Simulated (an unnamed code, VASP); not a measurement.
## One calculation of HfMo, two programs

File INCAR:

```
PREC = Accurate
ENCUT = 600
EDIFF = 1E-6
ISMEAR = -1
SIGMA = 0.05
LREAL = False
LASPH = True
NELM = 60
ALGO = Normal
ISIF = 3
LWAVE = False
LCHARG = False
GGA = PE
IBRION = 2
NSW = 60
EDIFFG = -0.01
```

File KPOINTS:

```
regular mesh
0
Gamma
  10 10 6
```

POSCAR

```
HfMo
1.0
    1.6712035000     -2.4724670000      0.0000000000
    1.6712035000      2.4724670000      0.0000000000
    0.0000000000      0.0000000000      4.4470110000
Hf Mo
1 1
Direct
    0.0000000000      0.0000000000      0.0000000000
    0.5000000000      0.5000000000      0.5000000000
```

input.yaml

```yaml
crystal:
  lattice:
    - [1.6712035, -2.472467, 0.0]
    - [1.6712035, 2.472467, 0.0]
    - [0.0, 0.0, 4.447011]
  atoms:
    - { symbol: Hf, position: [0.0, 0.0, 0.0] }
    - { symbol: Mo, position: [0.5, 0.5, 0.5] }
hamiltonian:
  xc: pbe
  pseudopotentials: { kind: paw }
kpoints:
  mp_grid: { grid: [10, 10, 6] }
scf:
  occupations: { method: fermi_dirac, width: 0.05 }
output:
  forces: true
  stress: true
  eigenvalues: true
  write_density: true
  write_potential: true
  elf: true
  volumetric_format: npy
relax:
  f_tol: 0.01
  max_steps: 40
  cell: { stress_tol: 0.05 }
```

Alike in both runs: task relaxation of cell and atoms; functional PBE; k mesh 10 × 10 × 6; occupations fermi-dirac, width 0.05 eV; no spin polarisation.

|  | VASP | unnamed code |
| --- | --- | --- |
| version | VASP 6.6.1 | unnamed code |
| potentials or method | VASP PAW PBE potentials, release 64 (Hf_pv, Mo_sv) | unnamed-code PAW |
| plane-wave cutoff (eV) | 600 | 420 |
| valence electrons in the cell | 24 | 40 |

|  | VASP | unnamed code | unnamed code less VASP |
| --- | --- | --- | --- |
| gap on the k mesh at the Fermi level, each at its own relaxed structure (eV) | none | none | - |
| relaxed volume (Å³/atom) | 18.35 | 18.39 | +0.036 |
| relaxed length of the cell vector where the two differ most in proportion (Å) | 4.449 | 4.459 | +0.0104 |

A gap of «none» marks a metal or a gap that the smearing closes. VASP's potentials hold 24 valence electrons a cell and the unnamed code's 40, so a difference there can come from the potentials and not from the codes.

Spin-orbit coupling is off throughout. Noted on the unnamed code's run: the plane-wave basis is chosen anew once the cell has moved, so the energies of steps on either side of that aren't comparable.

How long it took:

|  | VASP | unnamed code |
| --- | --- | --- |
| wall time | not given | 15 s |
| run on | 1 core | 2 threads |
| processor | AMD EPYC 7R13 | Arm Neoverse V2 |
| launch command | `mpirun -np 1 vasp_std > vasp.out` | `dft run input.yaml --threads 2 --pin off --max-ram 5632MiB --backend cpu --events-out ev --progress --plain --runs-dir out` |

Each time is that of a single run on a host shared with other jobs, which can slow it. The unnamed code's time covers its whole relaxation, of 6 steps. The unnamed code was a development build. These times show the scale of the cost.
